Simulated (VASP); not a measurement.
# W5C (F-43m) in VASP: a series of runs

The runs below take W5C through single point, with PBE.

Program: VASP 6.6.1. These are calculated values, not measurements. Logs are shortened: lines on timing, memory, paths and dates and some standing lists are left out, and cuts for length are marked.

## 1. The cell of the first run

The structure is cubic, space group F-43m (No. 216). Conventional cell: a = 8.001 Å, b = 8.001 Å, c = 8.001 Å, α = 90.00°, β = 90.00°, γ = 90.00°. W (site symmetry 3m) has 1 C at 1.90 Å and 3 W at 2.55 Å within 2.6 Å. W (site symmetry -43m) has 12 W at 3.29 Å and 6 C at 4.00 Å within 4.3 Å. C (site symmetry -43m) has 4 W at 1.90 Å within 2.5 Å.

The cell was generated, and may not be a known phase.

## 2. Single point, PBE

Contents of INCAR:

```
SYSTEM = W5C
PREC = Accurate ; ENCUT = 600
EDIFF = 1E-6 ; ISMEAR = 0
SIGMA = 0.2 ; LREAL = .FALSE.
LASPH = .TRUE. ; NELM = 120
ALGO = Normal ; ISIF = 2
LWAVE = .FALSE. ; LCHARG = .FALSE.
GGA = PE ; NBANDS = 46
GGA_COMPAT = .FALSE.
```

Contents of KPOINTS:

```
regular mesh
0
G
  4 4 4
  0 0 0
```

Contents of POSCAR:

```
W5C
1.0
    0.0000000000      4.0005029974      4.0005029974
    4.0005029974      0.0000000000      4.0005029974
    4.0005029974      4.0005029974      0.0000000000
W C
5 1
Direct
    0.3872276051      0.3872276051      0.3872276051
    0.3872276051      0.3872276051      0.8383171848
    0.3872276051      0.8383171848      0.3872276051
    0.8383171848      0.3872276051      0.3872276051
    0.7500000000      0.7500000000      0.7500000000
    0.2500000000      0.2500000000      0.2500000000
```

Potentials or basis: VASP PAW PBE potentials, release 64 (W_sv, C).

Command:

```bash
$ cat potpaw_PBE.64/W_sv/POTCAR potpaw_PBE.64/C/POTCAR > POTCAR
$ mpirun -np 1 vasp_std > vasp.out
```

OUTCAR:

```text
SYSTEM = W5C
   PREC = Accurate
   ENCUT = 600
   EDIFF = 1E-6
   ISMEAR = 0
   LREAL = .FALSE.
   LASPH = .TRUE.
   NELM = 120
   ISIF = 2
   GGA = PE

 ion  position               nearest neighbor table
   1  0.387  0.387  0.387-   6 1.90   3 2.55   4 2.55   2 2.55   2 3.11   3 3.11   4 3.11   5 3.29
                             5 3.29   5 3.29
   2  0.387  0.387  0.838-   6 1.90   3 2.55   4 2.55   1 2.55   1 3.11   3 3.11   4 3.11   5 3.29
                             5 3.29   5 3.29
   3  0.387  0.838  0.387-   6 1.90   2 2.55   4 2.55   1 2.55   1 3.11   2 3.11   4 3.11   5 3.29
                             5 3.29   5 3.29
   4  0.838  0.387  0.387-   6 1.90   2 2.55   3 2.55   1 2.55   2 3.11   3 3.11   1 3.11   5 3.29
                             5 3.29   5 3.29
   5  0.750  0.750  0.750-   2 3.29   3 3.29   4 3.29   1 3.29   1 3.29   1 3.29   3 3.29   3 3.29
                             4 3.29   2 3.29   2 3.29   4 3.29
   6  0.250  0.250  0.250-   2 1.90   3 1.90   4 1.90   1 1.90

  LATTYP: Found a face centered cubic cell.
 ALAT       =     8.0010059948

  Lattice vectors:

 A1 = (   0.0000000000,   4.0005029974,   4.0005029974)
 A2 = (   4.0005029974,   0.0000000000,   4.0005029974)
 A3 = (   4.0005029974,   4.0005029974,   0.0000000000)

Analysis of symmetry for initial positions (statically):
=====================================================================
 Subroutine PRICEL returns:
 Original cell was already a primitive cell.

 Routine SETGRP: Setting up the symmetry group for a
 face centered cubic supercell.

 Subroutine GETGRP returns: Found 24 space group operations
 (whereof 24 operations were pure point group operations)
 out of a pool of 48 trial point group operations.

The static configuration has the point symmetry T_d .

Analysis of symmetry for dynamics (positions and initial velocities):
=====================================================================
 Subroutine PRICEL returns:
 Original cell was already a primitive cell.

 Routine SETGRP: Setting up the symmetry group for a
 face centered cubic supercell.

 Subroutine GETGRP returns: Found 24 space group operations
 (whereof 24 operations were pure point group operations)
 out of a pool of 48 trial point group operations.

The dynamic configuration has the point symmetry T_d .

 Subroutine INISYM returns: Found 24 space group operations
 (whereof 24 operations are pure point group operations),
 and found     1 'primitive' translations

----------------------------------------------------------------------------------------
[... 89 lines left out ...]
   NFREE  =      0    steps in history (QN), initial steepest desc. (CG)
   ISIF   =      2    stress and relaxation
   ISYM   =      2    0-nonsym 1-usesym 2-fastsym
   POTIM  = 0.5000    time-step for ionic-motion
   TEBEG  =    0.0;   TEEND  =   0.0 temperature during run
   PSTRESS=    0.0 pullay stress
   NELECT =      74.0000    total number of electrons
   NUPDOWN=      -1.0000    fix difference up-down
   EMIN   =  10.00;   EMAX   =-10.00  energy-range for DOS
   EFERMI =   0.00;   METHOD = LEGACY
   ISMEAR =     0;   SIGMA  =   0.20  broadening in eV -4-tet -1-fermi 0-gaus
   EFERMI_NEDOS =   21; number of points for ismear=-14 and -15
   IALGO  =     38    algorithm
   IMIX   =      4    mixing-type and parameters
     AMIX     =   0.40;   BMIX     =  1.00
     AMIX_MAG =   1.60;   BMIX_MAG =  1.00
  volume/ion in A,a.u.               =      21.34       144.02
  Fermi-wavevector in a.u.,A,eV,Ry     =   1.363622  2.576873 25.299573  1.859466
  Thomas-Fermi vector in A             =   2.490009
   LORBIT       =      0    0 simple, 1 ext, 2 COOP (PROOUT), +10 PAW based schemes
   GGA     = PE    functional components
   LHFCALC =     F    Hartree Fock is set to
   AEXX    =    0.0000 exact exchange contribution
   IVDW    =     0    specifies the selected vdW correction
   LEPSILON=     F    determine dielectric tensor
   LRPA    =     F    only Hartree local field effects (RPA)
 non-spin polarized calculation
 Gauss-broadening in eV      SIGMA  =   0.20
  energy-cutoff  :      600.00
  volume of cell :      128.05
 maximum number of plane-waves:      4314
 NGX is ok and might be reduce to    48

 number of electron      74.0000000 magnetization

 Free energy of the ion-electron system (eV)
  ---------------------------------------------------
  ext. energy  EPLUGINS =         0.00000000
  ---------------------------------------------------
  free energy    TOTEN  =       -62.96021591 eV

  energy without entropy =      -62.82490610  energy(sigma->0) =      -62.89256101

 E-fermi :   5.8189     XC(G=0): -10.9297

 val. band max:        5.7771067069   @ k =  -0.2500   0.5000   0.2500
 cond. band min:       5.8578887571   @ k =   0.5000   0.0000   0.0000
 fundamental gap:      0.0807820502
 Fermi energy:         5.8189299883

 k-point     1 :       0.0000    0.0000    0.0000
  band No.  band energies     occupation
      1     -68.8787      2.00000
      2     -68.1492      2.00000
      3     -67.9975      2.00000
      4     -67.9975      2.00000
      5     -67.9975      2.00000
      6     -33.5187      2.00000
[... 381 lines left out ...]
     45       8.0621      0.00000
     46       8.2640      0.00000

------------------------ aborting loop because EDIFF is reached ----------------------------------------

  FORCE on cell =-STRESS in cart. coord.  units (eV):
  Direction    XX          YY          ZZ          XY          YZ          ZX
  --------------------------------------------------------------------------------------
  -------------------------------------------------------------------------------------
  Total        0.2159015      0.2159015      0.2159015      0.0000000     -0.0000000      0.0000000
  in kB        2.7014226      2.7014226      2.7014226      0.0000000     -0.0000000      0.0000000
  external PRESSURE =       2.7014226 kB  Pullay stress =       0.0000000 kB

 VOLUME and BASIS-vectors are now :
 -----------------------------------------------------------------------------
  energy-cutoff  :      600.00
  volume of cell :      128.05
      direct lattice vectors                 reciprocal lattice vectors
     0.000000000  4.000502997  4.000502997    -0.124984283  0.124984283  0.124984283
     4.000502997  0.000000000  4.000502997     0.124984283 -0.124984283  0.124984283
     4.000502997  4.000502997  0.000000000     0.124984283  0.124984283 -0.124984283

 POSITION                                       TOTAL-FORCE (eV/Angst)
 -----------------------------------------------------------------------------------
      3.09821      3.09821      3.09821        -0.005048     -0.005048     -0.005048
      4.90280      4.90280      3.09821         0.005048      0.005048     -0.005048
      4.90280      3.09821      4.90280         0.005048     -0.005048      0.005048
      3.09821      4.90280      4.90280        -0.005048      0.005048      0.005048
      6.00075      6.00075      6.00075        -0.000000     -0.000000      0.000000
      2.00025      2.00025      2.00025        -0.000000     -0.000000     -0.000000
 -----------------------------------------------------------------------------------
    total drift:                               -0.000002     -0.000002     -0.000002

  FREE ENERGIE OF THE ION-ELECTRON SYSTEM (eV)
  ---------------------------------------------------
  free  energy   TOTEN  =       -62.9602159072 eV

  energy  without entropy=      -62.8249061037  energy(sigma->0) =      -62.89256101
```

stdout:

```text
POSCAR found type information on POSCAR W C
 POSCAR found :  2 types and       6 ions
 scaLAPACK will be used
 LDA part: xc-table for (Slater+PW92), standard interpolation
 POSCAR, INCAR and KPOINTS ok, starting setup
 FFT: planning ... GRIDC
 FFT: planning ... GRID_SOFT
 FFT: planning ... GRID
 WAVECAR not read
 entering main loop
```

Run time: 79 s. Hardware: 1 thread of Intel Xeon 8481C, shared host; peak memory 0.33 GiB.

What came out:

- Free energy: -62.9602 eV
- Pressure: 0.3 GPa
- Largest force: 0.009 eV/Å
- Band gap on the k mesh: zero (bands 37 and 38 overlap by 1.39 eV)

Forces in eV/Å, atoms in the order of the input:
```
W   -0.005 -0.005 -0.005
W    0.005  0.005 -0.005
W    0.005 -0.005  0.005
W   -0.005  0.005  0.005
W    0.000  0.000  0.000
C    0.000  0.000  0.000
```

Caveat: spin-orbit coupling is left out, which moves the levels of the heavy elements.

## 3. Single point, PBE

This run uses another cell than the first one, of 16.56 Å³/atom.

Contents of INCAR:

```
SYSTEM = W5C
ALGO     = Normal         ! electronic algorithm
EDIFF    = 1E-6           ! SCF threshold, eV
ENCUT    = 600            ! plane-wave cutoff, eV
GGA      = PE             ! functional
GGA_COMPAT= .False.      
ISIF     = 2              ! what is computed and relaxed
ISMEAR   = 0              ! smearing method
LASPH    = .True.         ! aspherical terms in the spheres
LCHARG   = .False.        ! write CHGCAR
LREAL    = .False.        ! projectors in reciprocal space
LWAVE    = .False.        ! write WAVECAR
NBANDS   = 46             ! bands
NELM     = 120            ! most SCF steps
PREC     = Accurate       ! precision mode
SIGMA    = 0.2            ! smearing width, eV
```

Contents of KPOINTS:

```
k-points
0
Gamma
  4 4 4
  0 0 0
```

Contents of POSCAR:

```
W5C
1.0
    0.0000000000      3.6762421139      3.6762421139
    3.6762421139      0.0000000000      3.6762421139
    3.6762421139      3.6762421139      0.0000000000
W C
5 1
Direct
    0.1243567868      0.6252144044      0.6252144044
    0.6252144044      0.6252144044      0.6252144044
    0.6252144044      0.1243567868      0.6252144044
    0.6252144044      0.6252144044      0.1243567868
    0.2500000000      0.2500000000      0.2500000000
    0.0000000000      0.0000000000      0.0000000000
```

Potentials or basis: VASP PAW PBE potentials, release 64 (W_sv, C).

Command:

```bash
$ cat potpaw_PBE.64/W_sv/POTCAR potpaw_PBE.64/C/POTCAR > POTCAR
$ mpirun -np 1 vasp_std > vasp.out
```

Run time: 68 s. Hardware: 1 thread of Intel Xeon 8481C, shared host; peak memory 0.26 GiB.

It converged, with:

- Free energy: -64.5823 eV
- Pressure: 0.6 GPa
- Largest force: 0.016 eV/Å
- Band gap on the k mesh: zero (bands 37 and 38 overlap by 1.60 eV)

Forces on the atoms (eV/Å):
```
W    0.009 -0.009 -0.009
W    0.009  0.009  0.009
W   -0.009  0.009 -0.009
W   -0.009 -0.009  0.009
W    0.000  0.000  0.000
C    0.000  0.000  0.000
```

Levels at points of the mesh, in eV from the Fermi level:
```
           k point  band 34  band 35  band 36  band 37  band 38  band 39  band 40  band 41
(0.00, 0.00, 0.00)    -1.02    -0.85    -0.85     1.41     1.41     1.41     2.57     2.57
(0.50, 0.00, 0.00)    -1.79    -1.13    -1.00    -1.00     0.55     1.19     1.19     1.58
(0.50, 0.50, 0.00)    -1.18    -1.18    -0.56    -0.56    -0.19    -0.06     0.52     0.93
```

Caveat: the k points lie up to 0.37 Å⁻¹ apart, too coarse for converged energies and pressures of a metal; spin-orbit coupling is left out, which moves the levels of the heavy elements.

The gap in the log of VASP goes by the Fermi energy; the results here count the filled bands.